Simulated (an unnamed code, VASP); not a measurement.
# BaF2: VASP beside the unnamed code

Contents of INCAR:

```
SYSTEM = BaF2
PREC = Accurate
ENCUT = 600
EDIFF = 1E-6
ISMEAR = 0
SIGMA = 0.05
LREAL = .FALSE.
LASPH = .TRUE.
NELM = 120
ALGO = Normal
ISIF = 2
LWAVE = .FALSE.
LCHARG = .FALSE.
GGA = PE
NBANDS = 19
GGA_COMPAT = .FALSE.
```

KPOINTS

```
Automatic mesh
0
G
  6 6 6
  0 0 0
```

File POSCAR:

```
BaF2
1.0
    0.0000000000      3.1000500000      3.1000500000
    3.1000500000      0.0000000000      3.1000500000
    3.1000500000      3.1000500000      0.0000000000
Ba F
1 2
Direct
   -0.0362897373     -0.0362897373      0.0362897373
    0.2500000000      0.2500000000      0.2500000000
    0.7500000000      0.7500000000      0.7500000000
```

Input for the unnamed code:

```yaml
crystal:
  lattice:
    - [0.0, 3.10005, 3.10005]
    - [3.10005, 0.0, 3.10005]
    - [3.10005, 3.10005, 0.0]
  atoms:
    - { symbol: Ba, position: [-0.0362897373, -0.0362897373, 0.0362897373] }
    - { symbol: F, position: [0.25, 0.25, 0.25] }
    - { symbol: F, position: [0.75, 0.75, 0.75] }
basis:
  ecutwfc: 420
kpoints:
  mp_grid: { grid: [6, 6, 6] }
hamiltonian:
  xc: pbe
scf:
  occupations: { method: gaussian, width: 0.05 }
output:
  forces: true
  stress: true
  eigenvalues: true
  write_density: true
  write_potential: true
  elf: true
  volumetric_format: npy
```

Alike in both runs: task single point; functional PBE; k mesh 6 × 6 × 6; occupations gaussian, width 0.05 eV; no spin polarisation.

|  | VASP | unnamed code |
| --- | --- | --- |
| version | VASP 6.6.1 | unnamed code |
| potentials or method | VASP PAW PBE potentials, release 64 (Ba_sv, F), cutoff 600 eV | scalar-relativistic, plane waves, PAW |
| valence electrons in the cell | 24 | 24 |

```csv
,VASP,unnamed code,unnamed code less VASP
gap on the k mesh at the Fermi level (eV),6.77,6.84,+0.072
least direct gap on the mesh (eV),6.85,6.93,+0.082
pressure (GPa),3.5,2.4,-1.12
"traceless stress, the component that is largest in VASP (GPa)",-0.54,-0.43,+0.118
rms of the force components (eV/Å),0.370,0.315,-0.0549
```

Atom by atom the forces differ by 0.055 eV/Å (rms over components).

Spin-orbit coupling is off throughout.

Cost of the runs:

|  | VASP | unnamed code |
| --- | --- | --- |
| wall time | not given | 3.7 s |
| run on | 1 core | 1 thread |
| processor | Intel Xeon 8259CL | Arm Neoverse V2 |
| launch command | `mpirun -np 1 vasp_std > vasp.out` | `dft run input.yaml --threads 1 --pin off --max-ram 2560MiB --backend cpu --events-out ev --progress --plain --runs-dir out` |

Each run was timed once on a host shared with other jobs, which can slow it. A time includes anything else that the run computed. The unnamed code was a development build.
